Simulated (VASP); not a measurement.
# Rh (Pm-3n) in VASP: single point with r2SCAN

Aim: the single point of Rh with r2SCAN.

Program: VASP 6.6.1. These are calculated values, not measurements. Logs are shortened: lines on timing, memory, paths and dates and some standing lists are left out, and cuts for length are marked.

## 1. The cell of the first run

It takes space group Pm-3n (No. 223, cubic). Conventional cell: a = 4.817 Å, b = 4.817 Å, c = 4.817 Å, α = 90.00°, β = 90.00°, γ = 90.00°. Within 3.6 Å of Rh (site symmetry m-3) lie 12 Rh at 2.69 Å. Rh (site symmetry -4m2) has 14 Rh at 2.41 to 2.95 Å within 3.2 Å.

## 2. Single point, r2SCAN

The input, POSCAR:

```
Rh
1.0
    4.8167028597      0.0000000000      0.0000000000
    0.0000000000      4.8167028597      0.0000000000
    0.0000000000      0.0000000000      4.8167028597
Rh
8
Direct
    0.5000000000      0.5000000000      0.5000000000
    0.0000000000      0.0000000000      0.0000000000
    0.2500000000      0.0000000000      0.5000000000
    0.5000000000      0.2500000000      0.0000000000
    0.5000000000      0.7500000000      0.0000000000
    0.7500000000      0.0000000000      0.5000000000
    0.0000000000      0.5000000000      0.7500000000
    0.0000000000      0.5000000000      0.2500000000
```

The input, INCAR.step1:

```
PREC = Accurate
ENCUT = 680
ISMEAR = 0
SIGMA = 0.1
LREAL = False
LASPH = True
NELM = 120
NBANDS = 78
GGA = PE
ALGO = Normal
EDIFF = 1E-5
LWAVE = True
LCHARG = False
GGA_COMPAT = False
```

The input, INCAR.step2:

```
PREC = Accurate
ENCUT = 680
EDIFF = 1E-6
ISMEAR = 0
SIGMA = 0.1
LREAL = False
LASPH = True
NELM = 120
ALGO = Normal
ISIF = 2
LWAVE = False
LCHARG = True
METAGGA = R2SCAN
LMIXTAU = True
LELF = True
LVHAR = True
NBANDS = 78
ISTART = 1
GGA_COMPAT = False
```

The input, KPOINTS:

```
Automatic mesh
0
Gamma
  4 4 4
```

Potentials or basis: VASP PAW PBE potentials, release 64 (Rh_sv_GW).

Run with:

```bash
> cat potpaw_PBE.64/Rh_sv_GW/POTCAR > POTCAR
> cp INCAR.step1 INCAR
> mpirun -np 1 vasp_std > vasp.out
> cp INCAR.step2 INCAR
> mpirun -np 1 vasp_std > vasp.out
```

OUTCAR:

```text
PREC = Accurate
   ENCUT = 680
   EDIFF = 1E-6
   ISMEAR = 0
   LREAL = False
   LASPH = True
   NELM = 120
   ISIF = 2
   METAGGA = R2SCAN
   ISTART = 1

 ion  position               nearest neighbor table
   1  0.500  0.500  0.500-
   2  0.000  0.000  0.000-
   3  0.250  0.000  0.500-   6 2.41   6 2.41
   4  0.500  0.250  0.000-   5 2.41   5 2.41
   5  0.500  0.750  0.000-   4 2.41   4 2.41
   6  0.750  0.000  0.500-   3 2.41   3 2.41
   7  0.000  0.500  0.750-   8 2.41   8 2.41
   8  0.000  0.500  0.250-   7 2.41   7 2.41

  LATTYP: Found a simple cubic cell.
 ALAT       =     4.8167028597

  Lattice vectors:

 A1 = (   4.8167028597,   0.0000000000,   0.0000000000)
 A2 = (   0.0000000000,   4.8167028597,   0.0000000000)
 A3 = (   0.0000000000,   0.0000000000,   4.8167028597)

Analysis of symmetry for initial positions (statically):
=====================================================================
 Subroutine PRICEL returns:
 Original cell was already a primitive cell.

 Routine SETGRP: Setting up the symmetry group for a
 simple cubic supercell.

 Subroutine GETGRP returns: Found 48 space group operations
 (whereof 24 operations were pure point group operations)
 out of a pool of 48 trial point group operations.

The static configuration has the point symmetry T_h .
 The point group associated with its full space group is O_h .

Analysis of symmetry for dynamics (positions and initial velocities):
=====================================================================
 Subroutine PRICEL returns:
 Original cell was already a primitive cell.

 Routine SETGRP: Setting up the symmetry group for a
 simple cubic supercell.

 Subroutine GETGRP returns: Found 48 space group operations
 (whereof 24 operations were pure point group operations)
 out of a pool of 48 trial point group operations.

The dynamic configuration has the point symmetry T_h .
 The point group associated with its full space group is O_h .

 Subroutine INISYM returns: Found 48 space group operations
 (whereof 24 operations are pure point group operations),
 and found     1 'primitive' translations

----------------------------------------------------------------------------------------

                                     Primitive cell

  volume of cell :     111.7505

  direct lattice vectors                    reciprocal lattice vectors
     4.816702860  0.000000000  0.000000000     0.207610897  0.000000000  0.000000000
     0.000000000  4.816702860  0.000000000     0.000000000  0.207610897  0.000000000
     0.000000000  0.000000000  4.816702860     0.000000000  0.000000000  0.207610897

  length of vectors
     4.816702860  4.816702860  4.816702860     0.207610897  0.207610897  0.207610897

  position of ions in fractional coordinates (direct lattice)
     0.500000000  0.500000000  0.500000000
     0.000000000  0.000000000  0.000000000
     0.250000000  0.000000000  0.500000000
     0.500000000  0.250000000  0.000000000
     0.500000000  0.750000000  0.000000000
     0.750000000  0.000000000  0.500000000
     0.000000000  0.500000000  0.750000000
     0.000000000  0.500000000  0.250000000

  ion indices of the primitive-cell ions
   primitive index   ion index
                 1           1
                 2           2
                 3           3
                 4           4
                 5           5
                 6           6
                 7           7
                 8           8

----------------------------------------------------------------------------------------

 KPOINTS: Automatic mesh

Automatic generation of k-mesh.
 Grid dimensions read from file:
 generate k-points for:    4    4    4

 Generating k-lattice:

  Cartesian coordinates                     Fractional coordinates (reciprocal lattice)
     0.051902724  0.000000000  0.000000000     0.250000000  0.000000000  0.000000000
     0.000000000  0.051902724  0.000000000     0.000000000  0.250000000  0.000000000
     0.000000000  0.000000000  0.051902724     0.000000000  0.000000000  0.250000000

  Length of vectors
     0.051902724  0.051902724  0.051902724

  Shift w.r.t. Gamma in fractional coordinates (k-lattice)
     0.000000000  0.000000000  0.000000000

 Subroutine IBZKPT returns following result:
 ===========================================

 Found     10 irreducible k-points:

 Following reciprocal coordinates:
            Coordinates               Weight
  0.000000  0.000000  0.000000      1.000000
  0.250000  0.000000  0.000000      6.000000
  0.500000  0.000000  0.000000      3.000000
  0.250000  0.250000  0.000000     12.000000
  0.500000  0.250000  0.000000     12.000000
  0.500000  0.500000  0.000000      3.000000
  0.250000  0.250000  0.250000      8.000000
  0.500000  0.250000  0.250000     12.000000
  0.500000  0.500000  0.250000      6.000000
  0.500000  0.500000  0.500000      1.000000
   k-points           NKPTS =     10   k-points in BZ     NKDIM =     10   number of bands    NBANDS=     78
   number of dos      NEDOS =    301   number of ions     NIONS =      8
   total plane-waves  NPLWV =  74088
   dimension x,y,z NGX =    42 NGY =   42 NGZ =   42
   dimension x,y,z NGXF=    84 NGYF=   84 NGZF=   84
   ions per type =               8
   NGX,Y,Z   is equivalent  to a cutoff of  14.50, 14.50, 14.50 a.u.
   NGXF,Y,Z  is equivalent  to a cutoff of  28.99, 28.99, 28.99 a.u.
 SYSTEM =  unknown system
   PREC   = accura    normal or accurate (medium, high low for compatibility)
   ISTART =      1    job   : 0-new  1-cont  2-samecut
   ICHARG =      0    charge: 1-file 2-atom 10-const
   ISPIN  =      1    spin polarized calculation?
   LNONCOLLINEAR =      F non collinear calculations
   LSORBIT =      F    spin-orbit coupling
   LASPH  =      T    aspherical Exc in radial PAW
   ENCUT  =  680.0 eV  49.98 Ry    7.07 a.u.  10.24 10.24 10.24*2*pi/ulx,y,z
   NELM   =    120;   NELMIN=  2; NELMDL=  0     # of ELM steps
   EDIFF  = 0.1E-05   stopping-criterion for ELM
   LREAL  =      F    real-space projection
   EDIFFG = 0.1E-04   stopping-criterion for IOM
   NSW    =      0    number of steps for IOM
   IBRION =     -1    ionic relax: 0-MD 1-quasi-New 2-CG
   NFREE  =      0    steps in history (QN), initial steepest desc. (CG)
   ISIF   =      2    stress and relaxation
   ISYM   =      2    0-nonsym 1-usesym 2-fastsym
   POTIM  = 0.5000    time-step for ionic-motion
   TEBEG  =    0.0;   TEEND  =   0.0 temperature during run
   PSTRESS=    0.0 pullay stress
   NELECT =     136.0000    total number of electrons
   NUPDOWN=      -1.0000    fix difference up-down
   EMIN   =  10.00;   EMAX   =-10.00  energy-range for DOS
   EFERMI =   0.00;   METHOD = LEGACY
   ISMEAR =     0;   SIGMA  =   0.10  broadening in eV -4-tet -1-fermi 0-gaus
   EFERMI_NEDOS =   21; number of points for ismear=-14 and -15
   IALGO  =     38    algorithm
   IMIX   =      4    mixing-type and parameters
     AMIX     =   0.40;   BMIX     =  1.00
     AMIX_MAG =   1.60;   BMIX_MAG =  1.00
  volume/ion in A,a.u.               =      13.97        94.27
  Fermi-wavevector in a.u.,A,eV,Ry     =   1.747852  3.302961 41.565608  3.054986
  Thomas-Fermi vector in A             =   2.819072
   LORBIT       =      0    0 simple, 1 ext, 2 COOP (PROOUT), +10 PAW based schemes
   METAGGA = R2SCAN    functional components
   LHFCALC =     F    Hartree Fock is set to
   AEXX    =    0.0000 exact exchange contribution
   IVDW    =     0    specifies the selected vdW correction
   LEPSILON=     F    determine dielectric tensor
   LRPA    =     F    only Hartree local field effects (RPA)
 non-spin polarized calculation
 Gauss-broadening in eV      SIGMA  =   0.10
  energy-cutoff  :      680.00
  volume of cell :      111.75
 maximum number of plane-waves:      4632
 NGX is ok and might be reduce to    42

 number of electron     135.9999967 magnetization

 Free energy of the ion-electron system (eV)
  ---------------------------------------------------
  ext. energy  EPLUGINS =         0.00000000
  ---------------------------------------------------
  free energy    TOTEN  =      -183.68486854 eV

  energy without entropy =     -183.59486943  energy(sigma->0) =     -183.63986899

 E-fermi :  10.5013     XC(G=0): -15.1180

 val. band max:       10.4774341143   @ k =   0.2500   0.2500   0.0000
 cond. band min:      10.5072978866   @ k =   0.5000   0.5000   0.5000
 fundamental gap:      0.0298637723
 Fermi energy:        10.5012926265

 k-point     1 :       0.0000    0.0000    0.0000
  band No.  band energies     occupation
      1     -70.6401      2.00000
      2     -70.5669      2.00000
      3     -70.5384      2.00000
      4     -70.5384      2.00000
      5     -70.5008      2.00000
      6     -70.3946      2.00000
[... 70 lines left out ...]
     77      15.6548      0.00000
     78      15.7879      0.00000

 k-point     2 :       0.2500    0.0000    0.0000
  band No.  band energies     occupation
      1     -70.6262      2.00000
      2     -70.5713      2.00000
      3     -70.5394      2.00000
      4     -70.5263      2.00000
      5     -70.5008      2.00000
      6     -70.4158      2.00000
[... 70 lines left out ...]
     77      15.1702      0.00000
     78      15.6356      0.00000
[... 565 lines left out ...]
     77      13.3142      0.00000
     78      14.5392      0.00000

 k-point    10 :       0.5000    0.5000    0.5000
  band No.  band energies     occupation
      1     -70.5671      2.00000
      2     -70.5671      2.00000
      3     -70.4730      2.00000
      4     -70.4730      2.00000
      5     -70.4730      2.00000
      6     -70.4730      2.00000
[... 70 lines left out ...]
     77      12.2330      0.00000
     78      12.3661      0.00000

------------------------ aborting loop because EDIFF is reached ----------------------------------------

  FORCE on cell =-STRESS in cart. coord.  units (eV):
  Direction    XX          YY          ZZ          XY          YZ          ZX
  --------------------------------------------------------------------------------------
  -------------------------------------------------------------------------------------
  Total        3.0764052      3.0764052      3.0764052     -0.0000000      0.0000000      0.0000000
  in kB       44.1066979     44.1066979     44.1066979     -0.0000000      0.0000000      0.0000000
  external PRESSURE =      44.1066979 kB  Pullay stress =       0.0000000 kB

 VOLUME and BASIS-vectors are now :
 -----------------------------------------------------------------------------
  energy-cutoff  :      680.00
  volume of cell :      111.75
      direct lattice vectors                 reciprocal lattice vectors
     4.816702860  0.000000000  0.000000000     0.207610897  0.000000000  0.000000000
     0.000000000  4.816702860  0.000000000     0.000000000  0.207610897  0.000000000
     0.000000000  0.000000000  4.816702860     0.000000000  0.000000000  0.207610897

 POSITION                                       TOTAL-FORCE (eV/Angst)
 -----------------------------------------------------------------------------------
      2.40835      2.40835      2.40835        -0.000000      0.000000     -0.000000
      0.00000      0.00000      0.00000        -0.000000      0.000000     -0.000000
      1.20418      0.00000      2.40835        -0.000000      0.000000     -0.000000
      2.40835      1.20418      0.00000         0.000000     -0.000000     -0.000000
      2.40835      3.61253      0.00000        -0.000000      0.000000      0.000000
      3.61253      0.00000      2.40835         0.000000     -0.000000      0.000000
      0.00000      2.40835      3.61253         0.000000     -0.000000     -0.000000
      0.00000      2.40835      1.20418        -0.000000      0.000000      0.000000
 -----------------------------------------------------------------------------------
    total drift:                                0.000000     -0.000000     -0.000000

  FREE ENERGIE OF THE ION-ELECTRON SYSTEM (eV)
  ---------------------------------------------------
  free  energy   TOTEN  =      -183.6848685380 eV

  energy  without entropy=     -183.5948694339  energy(sigma->0) =     -183.63986899
```

Run time: 4.7 min. Hardware: 1 thread of Intel Xeon 6975P-C (Granite Rapids), shared host; peak memory 0.34 GiB.

What came out:

```yaml
Free_energy: -183.6849 eV
Pressure: 4.4 GPa
Band_gap_on_the_k_mesh: zero (bands 68 and 69 overlap by 0.38 eV)
```

Levels at points of the mesh, in eV from the Fermi level:
```csv
k point,band 65,band 66,band 67,band 68,band 69,band 70,band 71,band 72
"(0.00, 0.00, 0.00)",-0.89,-0.41,-0.41,0.18,0.18,0.18,0.60,0.60
"(0.50, 0.00, 0.00)",-0.34,-0.34,-0.24,-0.24,-0.17,-0.17,0.57,0.57
"(0.50, 0.50, 0.00)",-0.72,-0.66,-0.20,-0.20,-0.03,0.28,0.29,0.29
"(0.50, 0.50, 0.50)",-0.15,-0.15,-0.15,-0.15,0.01,0.01,0.01,0.01
```

Caveat: the cell stands under pressure; the PAW data sets were made with another functional, which shifts forces and pressure a little.

The gap in the log of VASP goes by the Fermi energy; the results here count the filled bands.